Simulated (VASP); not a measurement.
# Si (Fd-3m) in VASP: notebook

Aim: see how the results for Si move with the level of theory and the settings. Levels: r2SCANh, r2SCAN. Tasks: single point.

Everything below comes from runs of VASP 6.6.1. Logs are shortened: lines on timing, memory, paths and dates and some standing lists are left out, and cuts for length are marked.

### 1 The cell of the first run

Symmetry: Fd-3m, No. 227, cubic system. The conventional cell has a = 5.445 Å, b = 5.445 Å, c = 5.445 Å, α = 90.00°, β = 90.00°, γ = 90.00°. Si (site symmetry -43m) has 4 Si at 2.36 Å within 3.1 Å.

### 2 Single point, r2SCANh

POSCAR

```
Si
1.0
    0.0000000000      2.7227277389      2.7227277389
    2.7227277389      0.0000000000      2.7227277389
    2.7227277389      2.7227277389      0.0000000000
Si
2
Direct
    0.5000000000      0.5000000000      0.5000000000
    0.7500000000      0.7500000000      0.7500000000
```

INCAR.step1

```
ALGO = Normal
EDIFF = 1E-5
ENCUT = 520
GGA = PE
ISIF = 2
ISMEAR = -1
LASPH = T
LCHARG = F
LREAL = F
LWAVE = T
NBANDS = 11
NELM = 100
PREC = Accurate
SIGMA = 0.1
```

INCAR.step2

```
AEXX = 0.1
ALGO = Normal
EDIFF = 1E-6
ENCUT = 520
ISIF = 2
ISMEAR = -1
ISTART = 1
LASPH = T
LCHARG = F
LHFCALC = T
LMIXTAU = T
LREAL = F
LWAVE = F
METAGGA = R2SCAN
NBANDS = 11
NELM = 100
PREC = Accurate
PRECFOCK = Normal
SIGMA = 0.1
```

KPOINTS

```
k-points
0
Gamma
  5 5 5
```

Potentials or basis: VASP PAW PBE potentials, release 64 (Si).

Started as:

```bash
$ cat potpaw_PBE.64/Si/POTCAR > POTCAR
$ cp INCAR.step1 INCAR
$ mpirun -np 1 vasp_std > vasp.out
$ cp INCAR.step2 INCAR
$ mpirun -np 1 vasp_std > vasp.out
```

OUTCAR:

```text
AEXX = 0.1
   EDIFF = 1E-6
   ENCUT = 520
   ISIF = 2
   ISMEAR = -1
   ISTART = 1
   LASPH = T
   LHFCALC = T
   LREAL = F
   METAGGA = R2SCAN
   NELM = 100
   PREC = Accurate
   PRECFOCK = Normal

 ion  position               nearest neighbor table
   1  0.500  0.500  0.500-   2 2.36   2 2.36   2 2.36   2 2.36
   2  0.750  0.750  0.750-   1 2.36   1 2.36   1 2.36   1 2.36

  LATTYP: Found a face centered cubic cell.
 ALAT       =     5.4454554778

  Lattice vectors:

 A1 = (   0.0000000000,   2.7227277389,   2.7227277389)
 A2 = (   2.7227277389,   0.0000000000,   2.7227277389)
 A3 = (   2.7227277389,   2.7227277389,   0.0000000000)

Analysis of symmetry for initial positions (statically):
=====================================================================
 Subroutine PRICEL returns:
 Original cell was already a primitive cell.

 Routine SETGRP: Setting up the symmetry group for a
 face centered cubic supercell.

 Subroutine GETGRP returns: Found 48 space group operations
 (whereof 24 operations were pure point group operations)
 out of a pool of 48 trial point group operations.

The static configuration has the point symmetry T_d .
 The point group associated with its full space group is O_h .

Analysis of symmetry for dynamics (positions and initial velocities):
=====================================================================
 Subroutine PRICEL returns:
 Original cell was already a primitive cell.

 Routine SETGRP: Setting up the symmetry group for a
 face centered cubic supercell.

 Subroutine GETGRP returns: Found 48 space group operations
 (whereof 24 operations were pure point group operations)
 out of a pool of 48 trial point group operations.

The dynamic configuration has the point symmetry T_d .
 The point group associated with its full space group is O_h .

 Subroutine INISYM returns: Found 48 space group operations
 (whereof 24 operations are pure point group operations),
 and found     1 'primitive' translations

----------------------------------------------------------------------------------------

                                     Primitive cell

  volume of cell :      40.3685

  direct lattice vectors                    reciprocal lattice vectors
     0.000000000  2.722727739  2.722727739    -0.183639368  0.183639368  0.183639368
     2.722727739  0.000000000  2.722727739     0.183639368 -0.183639368  0.183639368
     2.722727739  2.722727739  0.000000000     0.183639368  0.183639368 -0.183639368

  length of vectors
     3.850518495  3.850518495  3.850518495     0.318072715  0.318072715  0.318072715

  position of ions in fractional coordinates (direct lattice)
     0.500000000  0.500000000  0.500000000
     0.750000000  0.750000000  0.750000000

  ion indices of the primitive-cell ions
   primitive index   ion index
                 1           1
                 2           2

----------------------------------------------------------------------------------------

 KPOINTS: k-points

Automatic generation of k-mesh.
 Grid dimensions read from file:
 generate k-points for:    5    5    5

 Generating k-lattice:

  Cartesian coordinates                     Fractional coordinates (reciprocal lattice)
    -0.036727874  0.036727874  0.036727874     0.200000000  0.000000000  0.000000000
     0.036727874 -0.036727874  0.036727874     0.000000000  0.200000000  0.000000000
     0.036727874  0.036727874 -0.036727874     0.000000000  0.000000000  0.200000000

  Length of vectors
     0.063614543  0.063614543  0.063614543

  Shift w.r.t. Gamma in fractional coordinates (k-lattice)
     0.000000000  0.000000000  0.000000000

 Subroutine IBZKPT returns following result:
 ===========================================

 Found     10 irreducible k-points:

 Following reciprocal coordinates:
            Coordinates               Weight
  0.000000  0.000000  0.000000      1.000000
  0.200000  0.000000  0.000000      8.000000
  0.400000  0.000000  0.000000      8.000000
  0.200000  0.200000  0.000000      6.000000
  0.400000  0.200000  0.000000     24.000000
 -0.400000  0.200000  0.000000     24.000000
 -0.200000  0.200000  0.000000     12.000000
  0.400000  0.400000  0.000000      6.000000
 -0.400000  0.400000  0.000000     12.000000
 -0.400000  0.400000  0.200000     24.000000
   k-points           NKPTS =     10   k-points in BZ     NKDIM =    125   number of bands    NBANDS=     11
   number of dos      NEDOS =    301   number of ions     NIONS =      2
   total plane-waves  NPLWV =  27000
   dimension x,y,z NGX =    30 NGY =   30 NGZ =   30
   dimension x,y,z NGXF=    60 NGYF=   60 NGZF=   60
   ions per type =               2
   NGX,Y,Z   is equivalent  to a cutoff of  12.95, 12.95, 12.95 a.u.
   NGXF,Y,Z  is equivalent  to a cutoff of  25.90, 25.90, 25.90 a.u.
 SYSTEM =  unknown system
   PREC   = accura    normal or accurate (medium, high low for compatibility)
   ISTART =      1    job   : 0-new  1-cont  2-samecut
   ICHARG =      0    charge: 1-file 2-atom 10-const
   ISPIN  =      1    spin polarized calculation?
   LNONCOLLINEAR =      F non collinear calculations
   LSORBIT =      F    spin-orbit coupling
   LASPH  =      T    aspherical Exc in radial PAW
   ENCUT  =  520.0 eV  38.22 Ry    6.18 a.u.   7.16  7.16  7.16*2*pi/ulx,y,z
   NELM   =    100;   NELMIN=  2; NELMDL=  0     # of ELM steps
   EDIFF  = 0.1E-05   stopping-criterion for ELM
   LREAL  =      F    real-space projection
   EDIFFG = 0.1E-04   stopping-criterion for IOM
   NSW    =      0    number of steps for IOM
   IBRION =     -1    ionic relax: 0-MD 1-quasi-New 2-CG
   NFREE  =      0    steps in history (QN), initial steepest desc. (CG)
   ISIF   =      2    stress and relaxation
   ISYM   =      3    0-nonsym 1-usesym 2-fastsym
   POTIM  = 0.5000    time-step for ionic-motion
   TEBEG  =    0.0;   TEEND  =   0.0 temperature during run
   PSTRESS=    0.0 pullay stress
   NELECT =       8.0000    total number of electrons
   NUPDOWN=      -1.0000    fix difference up-down
   EMIN   =  10.00;   EMAX   =-10.00  energy-range for DOS
   EFERMI =   0.00;   METHOD = LEGACY
   ISMEAR =    -1;   SIGMA  =   0.10  broadening in eV -4-tet -1-fermi 0-gaus
   EFERMI_NEDOS =   21; number of points for ismear=-14 and -15
   IALGO  =     38    algorithm
   IMIX   =      1    mixing-type and parameters
     AMIX     =   0.40;   BMIX     =  1.00
     AMIX_MAG =   1.60;   BMIX_MAG =  1.00
  volume/ion in A,a.u.               =      20.18       136.21
  Fermi-wavevector in a.u.,A,eV,Ry     =   0.954459  1.803666 12.394798  0.910992
  Thomas-Fermi vector in A             =   2.083208
   LORBIT       =      0    0 simple, 1 ext, 2 COOP (PROOUT), +10 PAW based schemes
   METAGGA = R2SCAN    functional components
   LHFCALC =     T    Hartree Fock is set to
   PRECFOCK=normal    Normal, Fast or Accurate (Low or Medium for compatibility)
   ENCUT4O =  -1.0   cutoff for four orbital integrals eV
   NKREDX  =     1    reduce k-point grid by
   NKREDY  =     1    reduce k-point grid by
   NKREDZ  =     1    reduce k-point grid by
   AEXX    =    0.1000 exact exchange contribution
   HFSCREEN=    0.0000 screening length (either q_TF or 0.3 A-1)
   HFSCREENC=   0.0000 screening length for correlation (either q_TF or 0.3 A-1)
   ENCUTFOCK=  -1.0 apply spherical cutoff to Coloumb kernel
   IVDW    =     0    specifies the selected vdW correction
   LEPSILON=     F    determine dielectric tensor
   LRPA    =     F    only Hartree local field effects (RPA)
 non-spin polarized calculation
  energy-cutoff  :      520.00
  volume of cell :       40.37
 maximum number of plane-waves:      1103
 NGX is ok and might be reduce to    30

 number of electron       8.0000001 magnetization

 Free energy of the ion-electron system (eV)
  ---------------------------------------------------
  ext. energy  EPLUGINS =         0.00000000
  ---------------------------------------------------
  free energy    TOTEN  =       -17.90329494 eV

  energy without entropy =      -17.90309881  energy(sigma->0) =      -17.90319687

 E-fermi :   6.0042     XC(G=0):  -8.9562

 val. band max:        5.4153615586   @ k =   0.0000   0.0000   0.0000
 cond. band min:       6.6630494470   @ k =   0.4000   0.4000   0.0000
 fundamental gap:      1.2476878884
 Fermi energy:         6.0042102158

 k-point     1 :       0.0000    0.0000    0.0000
  band No.  band energies     occupation
      1      -7.5352      2.00000
      2       5.4154      1.99447
      3       5.4154      1.99447
      4       5.4154      1.99447
      5       8.7000      0.00000
      6       8.7000      0.00000
      7       8.7000      0.00000
      8       9.8424      0.00000
      9      14.1798      0.00000
     10      14.1798      0.00000
     11      14.5659      0.00000

 k-point     2 :       0.2000    0.0000    0.0000
  band No.  band energies     occupation
      1      -6.9760      2.00000
      2       2.2090      2.00000
      3       4.7916      1.99999
      4       4.7916      1.99999
      5       8.4477      0.00000
      6       9.5646      0.00000
      7       9.5646      0.00000
      8      12.5888      0.00000
      9      13.4900      0.00000
     10      13.4900      0.00000
     11      15.7844      0.00000

 k-point     3 :       0.4000    0.0000    0.0000
  band No.  band energies     occupation
      1      -5.5030      2.00000
      2      -1.3487      2.00000
      3       4.1835      2.00000
      4       4.1835      2.00000
      5       7.8405      0.00000
      6       9.6329      0.00000
      7       9.6329      0.00000
      8      14.3894      0.00000
      9      15.5859      0.00000
     10      15.5859      0.00000
     11      16.8460      0.00000

 k-point     4 :       0.2000    0.2000    0.0000
  band No.  band energies     occupation
      1      -6.7832      2.00000
      2       2.6428      2.00000
      3       3.8117      2.00000
      4       3.8117      2.00000
      5       7.5694      0.00000
      6      10.2029      0.00000
      7      11.2200      0.00000
      8      11.2200      0.00000
      9      13.6817      0.00000
     10      15.0113      0.00000
     11      17.1007      0.00000

 k-point     5 :       0.4000    0.2000    0.0000
  band No.  band energies     occupation
      1      -5.5482      2.00000
      2      -0.3006      2.00000
      3       2.6213      2.00000
      4       3.2496      2.00000
      5       7.9186      0.00000
      6      10.3880      0.00000
      7      11.3133      0.00000
      8      11.8067      0.00000
      9      16.7759      0.00000
     10      17.1869      0.00000
     11      17.5233      0.00000

 k-point     6 :      -0.4000    0.2000    0.0000
  band No.  band energies     occupation
      1      -4.5918      2.00000
      2      -1.8185      2.00000
      3       1.7439      2.00000
      4       3.5522      2.00000
      5       8.2385      0.00000
      6      10.9537      0.00000
      7      11.1282      0.00000
      8      14.1182      0.00000
      9      15.0045      0.00000
     10      15.0142      0.00000
     11      18.3263      0.00000

 k-point     7 :      -0.2000    0.2000    0.0000
  band No.  band energies     occupation
      1      -6.0766      2.00000
      2       0.6072      2.00000
      3       2.2126      2.00000
      4       4.4957      2.00000
      5       9.1357      0.00000
      6      10.2641      0.00000
      7      10.6075      0.00000
      8      12.2007      0.00000
      9      12.4991      0.00000
     10      17.4731      0.00000
     11      17.5832      0.00000

 k-point     8 :       0.4000    0.4000    0.0000
  band No.  band energies     occupation
      1      -4.5971      2.00000
      2      -1.2509      2.00000
      3       2.4861      2.00000
      4       2.4861      2.00000
      5       6.6630      0.00275
      6       7.4505      0.00000
      7      15.1511      0.00000
      8      15.1511      0.00000
      9      17.4838      0.00000
     10      18.1119      0.00000
     11      19.4875      0.00000

 k-point     9 :      -0.4000    0.4000    0.0000
  band No.  band energies     occupation
      1      -3.2895      2.00000
      2      -2.6276      2.00000
      3       1.0519      2.00000
      4       2.6141      2.00000
      5       7.1473      0.00002
      6       9.3846      0.00000
      7      14.7105      0.00000
      8      15.2900      0.00000
      9      15.4385      0.00000
     10      15.6480      0.00000
     11      21.3527      0.00000

 k-point    10 :      -0.4000    0.4000    0.2000
  band No.  band energies     occupation
      1      -4.1220      2.00000
      2      -1.6716      2.00000
      3       1.1464      2.00000
      4       2.2061      2.00000
      5       9.6388      0.00000
      6      10.0243      0.00000
      7      10.7927      0.00000
      8      14.3558      0.00000
      9      15.0860      0.00000
     10      16.9267      0.00000
     11      20.2410      0.00000

------------------------ aborting loop because EDIFF is reached ----------------------------------------

  FORCE on cell =-STRESS in cart. coord.  units (eV):
  Direction    XX          YY          ZZ          XY          YZ          ZX
  --------------------------------------------------------------------------------------
  -------------------------------------------------------------------------------------
  Total       -0.1573345     -0.1573345     -0.1573345      0.0000000     -0.0000000      0.0000000
  in kB       -6.2444164     -6.2444164     -6.2444164      0.0000000     -0.0000000      0.0000000
  external PRESSURE =      -6.2444164 kB  Pullay stress =       0.0000000 kB

 VOLUME and BASIS-vectors are now :
 -----------------------------------------------------------------------------
  energy-cutoff  :      520.00
  volume of cell :       40.37
      direct lattice vectors                 reciprocal lattice vectors
     0.000000000  2.722727739  2.722727739    -0.183639368  0.183639368  0.183639368
     2.722727739  0.000000000  2.722727739     0.183639368 -0.183639368  0.183639368
     2.722727739  2.722727739  0.000000000     0.183639368  0.183639368 -0.183639368

 POSITION                                       TOTAL-FORCE (eV/Angst)
 -----------------------------------------------------------------------------------
      2.72273      2.72273      2.72273         0.000000     -0.000000     -0.000000
      4.08409      4.08409      4.08409        -0.000000      0.000000      0.000000
 -----------------------------------------------------------------------------------
    total drift:                               -0.000000      0.000000     -0.000000

  FREE ENERGIE OF THE ION-ELECTRON SYSTEM (eV)
  ---------------------------------------------------
  free  energy   TOTEN  =       -17.9032949433 eV

  energy  without entropy=      -17.9030988061  energy(sigma->0) =      -17.90319687
```

Wall time 7.1 min (1 thread of Intel Xeon (Emerald Rapids), shared host); peak memory 0.17 GiB.

Results:

```
Free energy            : -17.9033 eV
Pressure               : -0.6 GPa
Band gap on the k mesh : 1.25 eV (least direct gap 3.28 eV)
```

Caveat: the PAW data sets were made with another functional, which shifts forces and pressure a little; an odd mesh through Γ misses points on the zone boundary, where band edges can lie.

### 3 Single point, r2SCAN

POSCAR

```
Si
1.0
    0.0000000000      2.7227277380      2.7227277380
    2.7227277380      0.0000000000      2.7227277380
    2.7227277380      2.7227277380      0.0000000000
Si
2
Direct
    0.5000000000      0.5000000000      0.5000000000
    0.7500000000      0.7500000000      0.7500000000
```

INCAR.step1

```
SYSTEM = Si
ALGO     = Normal         ! electronic algorithm
EDIFF    = 1E-5           ! SCF threshold, eV
ENCUT    = 550            ! plane-wave cutoff, eV
GGA      = PE             ! functional
GGA_COMPAT= .False.      
ISMEAR   = -1             ! smearing method
LASPH    = .True.         ! aspherical terms in the spheres
LCHARG   = .False.        ! write CHGCAR
LREAL    = .False.        ! projectors in reciprocal space
LWAVE    = .True.         ! write WAVECAR
NBANDS   = 11             ! bands
NELM     = 120            ! most SCF steps
PREC     = Accurate       ! precision mode
SIGMA    = 0.03           ! smearing width, eV
```

INCAR.step2

```
SYSTEM = Si
ALGO     = Normal         ! electronic algorithm
EDIFF    = 1E-6           ! SCF threshold, eV
ENCUT    = 550            ! plane-wave cutoff, eV
GGA_COMPAT= .False.      
ISIF     = 2              ! what is computed and relaxed
ISMEAR   = -1             ! smearing method
ISTART   = 1            
LASPH    = .True.         ! aspherical terms in the spheres
LCHARG   = .False.        ! write CHGCAR
LMIXTAU  = .True.       
LREAL    = .False.        ! projectors in reciprocal space
LWAVE    = .False.        ! write WAVECAR
METAGGA  = R2SCAN         ! meta-GGA
NBANDS   = 11             ! bands
NELM     = 120            ! most SCF steps
PREC     = Accurate       ! precision mode
SIGMA    = 0.03           ! smearing width, eV
```

KPOINTS

```
k-points
0
Gamma
  10 10 10
  0 0 0
```

Potentials or basis: VASP PAW PBE potentials, release 64 (Si).

Started as:

```bash
$ cat potpaw_PBE.64/Si/POTCAR > POTCAR
$ cp INCAR.step1 INCAR
$ mpirun -np 1 vasp_std > vasp.out
$ cp INCAR.step2 INCAR
$ mpirun -np 1 vasp_std > vasp.out
```

It took 78 s on 1 thread of Intel Xeon 8481C, shared host; peak memory 0.17 GiB.

The run converged. Its results:

| Item | Value |
| --- | --- |
| Free energy | -17.5496 eV |
| Pressure | -0.3 GPa |
| Band gap on the k mesh | 0.79 eV (least direct gap 2.75 eV) |

Levels at points of the mesh, in eV from the valence-band top:
```csv
k point,band 1,band 2,band 3,band 4,band 5,band 6,band 7,band 8
"(0.00, 0.00, 0.00)",-12.47,0.00,0.00,0.00,2.75,2.75,2.75,3.89
"(0.50, 0.00, 0.00)",-10.04,-7.23,-1.27,-1.27,1.85,3.59,3.59,8.33
"(0.50, 0.50, 0.00)",-8.13,-8.13,-2.99,-2.99,0.94,0.94,10.81,10.81
```

Caveat: the PAW data sets were made with another functional, which shifts forces and pressure a little.

### 4 Single point, r2SCAN

POSCAR is that of step 3.

INCAR.step1

```
SYSTEM = Si
  PREC = Accurate
  ENCUT = 550
  ISMEAR = -1
  SIGMA = 0.2
  LREAL = .FALSE.
  LASPH = .TRUE.
  NELM = 120
  NBANDS = 11
  GGA = PE
  ALGO = Normal
  EDIFF = 1E-5
  LWAVE = .TRUE.
  LCHARG = .FALSE.
  GGA_COMPAT = .FALSE.
```

INCAR.step2

```
SYSTEM = Si
  PREC = Accurate
  ENCUT = 550
  EDIFF = 1E-6
  ISMEAR = -1
  SIGMA = 0.2
  LREAL = .FALSE.
  LASPH = .TRUE.
  NELM = 120
  ALGO = Normal
  ISIF = 2
  LWAVE = .FALSE.
  LCHARG = .FALSE.
  METAGGA = R2SCAN
  LMIXTAU = .TRUE.
  NBANDS = 11
  ISTART = 1
  GGA_COMPAT = .FALSE.
```

KPOINTS

```
Automatic mesh
0
G
  10 10 10
  0 0 0
```

Started as:

```bash
$ cat potpaw_PBE.64/Si/POTCAR > POTCAR
$ cp INCAR.step1 INCAR
$ mpirun -np 1 vasp_std > vasp.out
$ cp INCAR.step2 INCAR
$ mpirun -np 1 vasp_std > vasp.out
```

It took 1.8 min on 1 thread of Intel Xeon 8481C, shared host; peak memory 0.17 GiB.

The run converged. Its results:

| Item | Value |
| --- | --- |
| Free energy | -17.5518 eV |
| Pressure | -0.3 GPa |
| Band gap on the k mesh | 0.80 eV (least direct gap 2.76 eV) |

Levels at points of the mesh, in eV from the valence-band top:
```tsv
k point	band 1	band 2	band 3	band 4	band 5	band 6	band 7	band 8
(0.00, 0.00, 0.00)	-12.47	0.00	0.00	0.00	2.76	2.76	2.76	3.89
(0.50, 0.00, 0.00)	-10.04	-7.23	-1.27	-1.27	1.85	3.59	3.59	8.33
(0.50, 0.50, 0.00)	-8.13	-8.13	-2.99	-2.99	0.94	0.94	10.81	10.81
```

Caveat: the PAW data sets were made with another functional, which shifts forces and pressure a little.

(Part 1 of 2 ends here.)
